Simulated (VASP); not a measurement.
Set up this calculation in VASP 6.6.1, as the native input.

- Task: single point
- Functional: PBE
- Potentials or basis: VASP PAW PBE potentials, release 64 (Ta_pv, Si, N)
- Cutoff: 600 eV
- k mesh: 4 × 4 × 4
- Occupations: gaussian, width 0.15 eV
- Spin: no spin polarisation
- Dipole correction: no
- Further INCAR settings: ALGO = Normal; EDIFF = 1e-06; NBANDS = 26

The structure of Ta2SiN2 lies in POSCAR:

```
Ta2SiN2
1.0
    1.5171319208     -6.2765571330      0.0000000000
    1.5171319208      6.2765571330      0.0000000000
    0.0000000000      0.0000000000      3.1170872761
Ta Si N
2 1 2
Direct
    0.6321588066      0.3678411934      0.5000000000
    0.3678411934      0.6321588066      0.5000000000
    0.0000000000      0.0000000000      0.0000000000
    0.8493953683      0.1506046317      0.0000000000
    0.1506046317      0.8493953683      0.0000000000
```

One way to write it, as run:

INCAR

```
ALGO = Normal
EDIFF = 1E-6
ENCUT = 600
GGA = PE
GGA_COMPAT = F
ISIF = 2
ISMEAR = 0
LASPH = T
LCHARG = T
LELF = T
LREAL = F
LVHAR = T
LWAVE = F
NBANDS = 26
NELM = 120
PREC = Accurate
SIGMA = 0.15
```

KPOINTS

```
k-points
0
Gamma
  4 4 4
```

Potentials or basis: VASP PAW PBE potentials, release 64 (Ta_pv, Si, N).

Launch:

```bash
$ cat potpaw_PBE.64/Ta_pv/POTCAR potpaw_PBE.64/Si/POTCAR potpaw_PBE.64/N/POTCAR > POTCAR
$ mpirun -np 1 vasp_std > vasp.out
```

It gave:

```json
{
 "Pressure": "0.2 GPa",
 "Largest force": "0.018 eV/Å",
 "Band gap on the k mesh": "zero (bands 18 and 19 overlap by 2.46 eV)"
}
```

Caveat: the k points lie up to 0.53 Å⁻¹ apart, too coarse for converged energies and pressures of a metal; spin-orbit coupling is left out, which moves the levels of the heavy elements.

Wall time 2.1 min on 1 thread of Intel Xeon 8481C, with other jobs on the host, peak memory 0.29 GiB.
